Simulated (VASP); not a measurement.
# Fe (Im-3m) in VASP: further runs

The runs below take Fe through single point, with LDA.

Everything below comes from runs of VASP 6.6.1. Logs are shortened: lines on timing, memory, paths and dates and some standing lists are left out, and cuts for length are marked.

## Step 1: The cell of the first run

The structure is cubic, space group Im-3m (No. 229). Conventional cell: a = 2.749 Å, b = 2.749 Å, c = 2.749 Å, α = 90.00°, β = 90.00°, γ = 90.00°. Within 3.1 Å of Fe (site symmetry m-3m) lie 14 Fe at 2.38 to 2.75 Å.

## Step 2: Single point, LDA, collinear spin, ferromagnetic start

Input file INCAR:

```
  ALGO = Normal
  EDIFF = 1E-6
  ENCUT = 600
  GGA = CA
  GGA_COMPAT = F
  ISIF = 2
  ISMEAR = -1
  ISPIN = 2
  LASPH = T
  LCHARG = F
  LMAXMIX = 4
  LORBIT = 11
  LREAL = F
  LWAVE = F
  MAGMOM = 1.988
  NBANDS = 18
  NELM = 200
  PREC = Accurate
  SIGMA = 0.2
```

Input file KPOINTS:

```
k-points
0
Gamma
  16 16 16
```

Input file POSCAR:

```
Fe
1.0
   -1.3745984210      1.3745984210      1.3745984210
    1.3745984210     -1.3745984210      1.3745984210
    1.3745984210      1.3745984210     -1.3745984210
Fe
1
Direct
    0.0000000000      0.0000000000      0.0000000000
```

Potentials or basis: VASP PAW LDA potentials, release 64 (Fe_sv).

Run with:

```
$ cat potpaw_LDA.64/Fe_sv/POTCAR > POTCAR
$ mpirun -np 1 vasp_std > vasp.out
```

OUTCAR:

```text
EDIFF = 1E-6
   ENCUT = 600
   GGA = CA
   ISIF = 2
   ISMEAR = -1
   ISPIN = 2
   LASPH = T
   LORBIT = 11
   LREAL = F
   NELM = 200
   PREC = Accurate

 ion  position               nearest neighbor table
   1  0.000  0.000  0.000-

  LATTYP: Found a body centered cubic cell.
 ALAT       =     2.7491968420

  Lattice vectors:

 A1 = (  -1.3745984210,   1.3745984210,   1.3745984210)
 A2 = (   1.3745984210,  -1.3745984210,   1.3745984210)
 A3 = (   1.3745984210,   1.3745984210,  -1.3745984210)

Analysis of symmetry for initial positions (statically):
=====================================================================
 Subroutine PRICEL returns:
 Original cell was already a primitive cell.

 Routine SETGRP: Setting up the symmetry group for a
 body centered cubic supercell.

 Subroutine GETGRP returns: Found 48 space group operations
 (whereof 48 operations were pure point group operations)
 out of a pool of 48 trial point group operations.

The static configuration has the point symmetry O_h .

Analysis of symmetry for dynamics (positions and initial velocities):
=====================================================================
 Subroutine PRICEL returns:
 Original cell was already a primitive cell.

 Routine SETGRP: Setting up the symmetry group for a
 body centered cubic supercell.

 Subroutine GETGRP returns: Found 48 space group operations
 (whereof 48 operations were pure point group operations)
 out of a pool of 48 trial point group operations.

The dynamic configuration has the point symmetry O_h .

Analysis of structural, dynamic, and magnetic symmetry:
=====================================================================
 Subroutine PRICEL returns:
 Original cell was already a primitive cell.

 Routine SETGRP: Setting up the symmetry group for a
 body centered cubic supercell.

 Subroutine GETGRP returns: Found 48 space group operations
 (whereof 48 operations were pure point group operations)
 out of a pool of 48 trial point group operations.

The overall configuration has the point symmetry O_h .

 Subroutine INISYM returns: Found 48 space group operations
 (whereof 48 operations are pure point group operations),
 and found     1 'primitive' translations

----------------------------------------------------------------------------------------

                                     Primitive cell

  volume of cell :      10.3893

  direct lattice vectors                    reciprocal lattice vectors
    -1.374598421  1.374598421  1.374598421     0.000000000  0.363742597  0.363742597
     1.374598421 -1.374598421  1.374598421     0.363742597  0.000000000  0.363742597
     1.374598421  1.374598421 -1.374598421     0.363742597  0.363742597  0.000000000

  length of vectors
     2.380874305  2.380874305  2.380874305     0.514409714  0.514409714  0.514409714

  position of ions in fractional coordinates (direct lattice)
     0.000000000  0.000000000  0.000000000

  ion indices of the primitive-cell ions
   primitive index   ion index
                 1           1

----------------------------------------------------------------------------------------

 KPOINTS: k-points

Automatic generation of k-mesh.
 Grid dimensions read from file:
 generate k-points for:   16   16   16

 Generating k-lattice:

  Cartesian coordinates                     Fractional coordinates (reciprocal lattice)
     0.000000000  0.022733912  0.022733912     0.062500000  0.000000000  0.000000000
     0.022733912  0.000000000  0.022733912     0.000000000  0.062500000  0.000000000
     0.022733912  0.022733912  0.000000000     0.000000000  0.000000000  0.062500000

  Length of vectors
     0.032150607  0.032150607  0.032150607

  Shift w.r.t. Gamma in fractional coordinates (k-lattice)
     0.000000000  0.000000000  0.000000000

 Subroutine IBZKPT returns following result:
 ===========================================

 Found    145 irreducible k-points:

 Following reciprocal coordinates:
            Coordinates               Weight
  0.000000  0.000000  0.000000      1.000000
  0.062500  0.000000  0.000000     12.000000
  0.125000  0.000000  0.000000     12.000000
  0.187500  0.000000  0.000000     12.000000
  0.250000  0.000000  0.000000     12.000000
  0.312500  0.000000  0.000000     12.000000
[... 16 lines left out ...]
  0.187500  0.187500  0.000000     24.000000
  0.250000  0.187500  0.000000     48.000000
 [... further k-points ...]
   k-points           NKPTS =    145   k-points in BZ     NKDIM =    145   number of bands    NBANDS=     18
   number of dos      NEDOS =    301   number of ions     NIONS =      1
   total plane-waves  NPLWV =   8000
   dimension x,y,z NGX =    20 NGY =   20 NGZ =   20
   dimension x,y,z NGXF=    40 NGYF=   40 NGZF=   40
   ions per type =               1
   NGX,Y,Z   is equivalent  to a cutoff of  13.97, 13.97, 13.97 a.u.
   NGXF,Y,Z  is equivalent  to a cutoff of  27.93, 27.93, 27.93 a.u.
 SYSTEM =  unknown system
   PREC   = accura    normal or accurate (medium, high low for compatibility)
   ISTART =      0    job   : 0-new  1-cont  2-samecut
   ICHARG =      2    charge: 1-file 2-atom 10-const
   ISPIN  =      2    spin polarized calculation?
   LNONCOLLINEAR =      F non collinear calculations
   LSORBIT =      F    spin-orbit coupling
   LASPH  =      T    aspherical Exc in radial PAW
   ENCUT  =  600.0 eV  44.10 Ry    6.64 a.u.   4.76  4.76  4.76*2*pi/ulx,y,z
   NELM   =    200;   NELMIN=  2; NELMDL= -5     # of ELM steps
   EDIFF  = 0.1E-05   stopping-criterion for ELM
   LREAL  =      F    real-space projection
   EDIFFG = 0.1E-04   stopping-criterion for IOM
   NSW    =      0    number of steps for IOM
   IBRION =     -1    ionic relax: 0-MD 1-quasi-New 2-CG
   NFREE  =      0    steps in history (QN), initial steepest desc. (CG)
   ISIF   =      2    stress and relaxation
   ISYM   =      2    0-nonsym 1-usesym 2-fastsym
   POTIM  = 0.5000    time-step for ionic-motion
   TEBEG  =    0.0;   TEEND  =   0.0 temperature during run
   PSTRESS=    0.0 pullay stress
   NELECT =      16.0000    total number of electrons
   NUPDOWN=      -1.0000    fix difference up-down
   EMIN   =  10.00;   EMAX   =-10.00  energy-range for DOS
   EFERMI =   0.00;   METHOD = LEGACY
   ISMEAR =    -1;   SIGMA  =   0.20  broadening in eV -4-tet -1-fermi 0-gaus
   EFERMI_NEDOS =   21; number of points for ismear=-14 and -15
   IALGO  =     38    algorithm
   IMIX   =      4    mixing-type and parameters
     AMIX     =   0.40;   BMIX     =  1.00
     AMIX_MAG =   1.60;   BMIX_MAG =  1.00
  volume/ion in A,a.u.               =      10.39        70.11
  Fermi-wavevector in a.u.,A,eV,Ry     =   1.890539  3.572601 48.629099  3.574138
  Thomas-Fermi vector in A             =   2.931884
   LORBIT       =     11    0 simple, 1 ext, 2 COOP (PROOUT), +10 PAW based schemes
   GGA     = CA    functional components
   LHFCALC =     F    Hartree Fock is set to
   AEXX    =    0.0000 exact exchange contribution
   IVDW    =     0    specifies the selected vdW correction
   LEPSILON=     F    determine dielectric tensor
   LRPA    =     F    only Hartree local field effects (RPA)
 spin polarized calculation
  energy-cutoff  :      600.00
  volume of cell :       10.39
 maximum number of plane-waves:       370
   NGX =  9   NGY =  9   NGZ =  9

 number of electron      16.0000021 magnetization       1.8263550

 Free energy of the ion-electron system (eV)
  ---------------------------------------------------
  ext. energy  EPLUGINS =         0.00000000
  ---------------------------------------------------
  free energy    TOTEN  =        -9.38194539 eV

  energy without entropy =       -9.21604741  energy(sigma->0) =       -9.29899640

 E-fermi :  13.3356     XC(G=0): -14.6908

 val. band max:       13.3322767764   @ k =  -0.3750   0.3750   0.1875
 cond. band min:      13.3403733956   @ k =  -0.2500   0.2500   0.1875
 fundamental gap:      0.0080966192
 Fermi energy:        13.3356472978

 spin component 1

 k-point     1 :       0.0000    0.0000    0.0000
  band No.  band energies     occupation
      1     -73.7844      1.00000
      2     -40.0030      1.00000
      3     -40.0030      1.00000
      4     -40.0030      1.00000
      5       4.1880      1.00000
      6      10.8645      1.00000
[... 10 lines left out ...]
     17      47.2216      0.00000
     18      47.2216      0.00000

 k-point     2 :       0.0625    0.0000    0.0000
  band No.  band energies     occupation
      1     -73.7797      1.00000
      2     -40.0241      1.00000
      3     -40.0095      1.00000
      4     -40.0016      1.00000
      5       4.3612      1.00000
      6      10.8118      1.00000
[... 10 lines left out ...]
     17      45.7810      0.00000
     18      47.5852      0.00000

 k-point     3 :       0.1250    0.0000    0.0000
  band No.  band energies     occupation
      1     -73.7665      1.00000
      2     -40.0886      1.00000
      3     -40.0297      1.00000
      4     -40.0017      1.00000
      5       4.8657      1.00000
      6      10.6632      1.00000
[... 10 lines left out ...]
     17      46.6976      0.00000
     18      48.6503      0.00000

 k-point     4 :       0.1875    0.0000    0.0000
  band No.  band energies     occupation
      1     -73.7467      1.00000
      2     -40.1843      1.00000
      3     -40.0609      1.00000
      4     -40.0019      1.00000
      5       5.6476      1.00000
      6      10.4461      1.00000
[... 375 lines left out ...]
      4     -40.0330      1.00000
      5       8.1942      1.00000
      6       9.6463      1.00000
[... 10 lines left out ...]
     17      54.5317      0.00000
     18      56.0833      0.00000

 k-point    23 :       0.1875    0.1875    0.0000
  band No.  band energies     occupation
      1     -73.6944      1.00000
      2     -40.3960      1.00000
      3     -40.1396      1.00000
      4     -40.0422      1.00000
      5       7.8235      1.00000
      6       9.9958      1.00000
[... 10 lines left out ...]
     17      50.7952      0.00000
     18      53.8307      0.00000

 k-point    24 :       0.2500    0.1875    0.0000
  band No.  band energies     occupation
      1     -73.6760      1.00000
      2     -40.4547      1.00000
      3     -40.1879      1.00000
      4     -40.0494      1.00000
      5       8.4166      1.00000
      6       9.8033      1.00000
[... 10 lines left out ...]
     17      52.2301      0.00000
     18      55.3102      0.00000

 [... further k-points ...]

 spin component 2

 k-point     1 :       0.0000    0.0000    0.0000
  band No.  band energies     occupation
      1     -71.7725      1.00000
      2     -38.0365      1.00000
      3     -38.0365      1.00000
      4     -38.0365      1.00000
      5       4.5286      1.00000
      6      12.3478      0.99289
[... 10 lines left out ...]
     17      47.9774      0.00000
     18      47.9774      0.00000

 k-point     2 :       0.0625    0.0000    0.0000
  band No.  band energies     occupation
      1     -71.7675      1.00000
      2     -38.0595      1.00000
      3     -38.0435      1.00000
      4     -38.0352      1.00000
      5       4.7030      1.00000
      6      12.2883      0.99471
[... 10 lines left out ...]
     17      46.4707      0.00000
     18      48.3106      0.00000

 k-point     3 :       0.1250    0.0000    0.0000
  band No.  band energies     occupation
      1     -71.7535      1.00000
      2     -38.1291      1.00000
      3     -38.0651      1.00000
      4     -38.0353      1.00000
      5       5.2124      1.00000
      6      12.1213      0.99770
[... 10 lines left out ...]
     17      47.1344      0.00000
     18      49.3002      0.00000

 k-point     4 :       0.1875    0.0000    0.0000
  band No.  band energies     occupation
      1     -71.7324      1.00000
      2     -38.2323      1.00000
      3     -38.0985      1.00000
      4     -38.0356      1.00000
      5       6.0102      1.00000
      6      11.8782      0.99932
[... 375 lines left out ...]
      4     -38.0693      1.00000
      5       9.2638      1.00000
      6      10.9712      0.99999
[... 10 lines left out ...]
     17      55.1716      0.00000
     18      56.4180      0.00000

 k-point    23 :       0.1875    0.1875    0.0000
  band No.  band energies     occupation
      1     -71.6766      1.00000
      2     -38.4601      1.00000
      3     -38.1833      1.00000
      4     -38.0789      1.00000
      5       8.3541      1.00000
      6      11.3669      0.99995
[... 10 lines left out ...]
     17      51.3737      0.00000
     18      54.2843      0.00000

 k-point    24 :       0.2500    0.1875    0.0000
  band No.  band energies     occupation
      1     -71.6570      1.00000
      2     -38.5233      1.00000
      3     -38.2351      1.00000
      4     -38.0866      1.00000
      5       9.1644      1.00000
      6      11.1361      0.99998
[... 10 lines left out ...]
     17      52.7077      0.00000
     18      55.8398      0.00000

 [... further k-points ...]
[... 5 lines left out ...]
  --------------------------------------------------------------------------------------
  -------------------------------------------------------------------------------------
  Total       -0.3113909     -0.3113909     -0.3113909      0.0000000      0.0000000      0.0000000
  in kB      -48.0207479    -48.0207479    -48.0207479      0.0000000      0.0000000      0.0000000
  external PRESSURE =     -48.0207479 kB  Pullay stress =       0.0000000 kB

 VOLUME and BASIS-vectors are now :
 -----------------------------------------------------------------------------
  energy-cutoff  :      600.00
  volume of cell :       10.39
      direct lattice vectors                 reciprocal lattice vectors
    -1.374598421  1.374598421  1.374598421     0.000000000  0.363742597  0.363742597
     1.374598421 -1.374598421  1.374598421     0.363742597  0.000000000  0.363742597
     1.374598421  1.374598421 -1.374598421     0.363742597  0.363742597  0.000000000

 POSITION                                       TOTAL-FORCE (eV/Angst)
 -----------------------------------------------------------------------------------
      0.00000      0.00000      0.00000         0.000000      0.000000     -0.000000
 -----------------------------------------------------------------------------------
    total drift:                                0.000000     -0.000000      0.000000

  FREE ENERGIE OF THE ION-ELECTRON SYSTEM (eV)
  ---------------------------------------------------
  free  energy   TOTEN  =        -9.3819453923 eV

  energy  without entropy=       -9.2160474079  energy(sigma->0) =       -9.29899640

 total charge

# of ion       s       p       d       tot
------------------------------------------
    1        2.203   6.048   5.557  13.808

 magnetization (x)

# of ion       s       p       d       tot
------------------------------------------
    1       -0.001  -0.004   1.799   1.794
```

It took 45 s on 1 thread of Intel Xeon Platinum 8259CL at 2.50GHz (Skylake/Cascade Lake), shared host; peak memory 0.16 GiB.

What came out:

```
Free energy                                           : -9.3819 eV
Pressure                                              : -4.8 GPa
Net moment                                            : 1.83 μB per cell
Site moments                                          : Fe +1.79 μB
Valence electrons inside the program's atomic spheres : Fe 13.81
```

## Step 3: Single point, LDA

This run uses another cell than the first one, of 9.84 Å³/atom, 0.947 times its volume.

Input file INCAR:

```
SYSTEM = Fe
ALGO = Normal
EDIFF = 1E-6
ENCUT = 600
GGA_COMPAT = .FALSE.
ISIF = 2
ISMEAR = 1
LASPH = .TRUE.
LCHARG = .FALSE.
LREAL = .FALSE.
LWAVE = .FALSE.
NBANDS = 10
NELM = 120
PREC = Accurate
SIGMA = 0.2
```

Input file KPOINTS:

```
k-points
0
G
  16 16 16
  0 0 0
```

Input file POSCAR:

```
Fe
1.0
   -1.3498227879      1.3498227879      1.3498227879
    1.3498227879     -1.3498227879      1.3498227879
    1.3498227879      1.3498227879     -1.3498227879
Fe
1
Direct
    0.0000000000      0.0000000000      0.0000000000
```

Potentials or basis: VASP PAW LDA potentials, release 64 (Fe).

Run with:

```
$ cat potpaw_LDA.64/Fe/POTCAR > POTCAR
$ mpirun -np 1 vasp_std > vasp.out
```

Wall time 18 s (1 thread of AMD EPYC 9R45 (Zen 5), shared host); peak memory 0.1 GiB.

Results (log left out):

```yaml
Free_energy: -8.9782 eV
Pressure: -1.5 GPa
Band_gap_on_the_k_mesh: zero (band 4 reaches 8.50 eV, above the bottom of band 5 at 6.21 eV)
```

Levels at points of the mesh, in eV from the Fermi level:
```
           k point  band 2  band 3  band 4  band 5  band 6  band 7
(0.00, 0.00, 0.00)   -1.97   -1.97   -1.97   -0.08   -0.08   26.36
(0.50, 0.00, 0.00)   -3.40   -0.08    0.20    0.57    1.52    9.24
(0.50, 0.50, 0.50)   -5.15    1.16    1.16    1.16   11.07   11.07
```

Caveat: the run has no spin polarisation. Spin polarisation is off, so any magnetic state and its effect on volume and gap are missing.

(Part 1 of 2 ends here.)
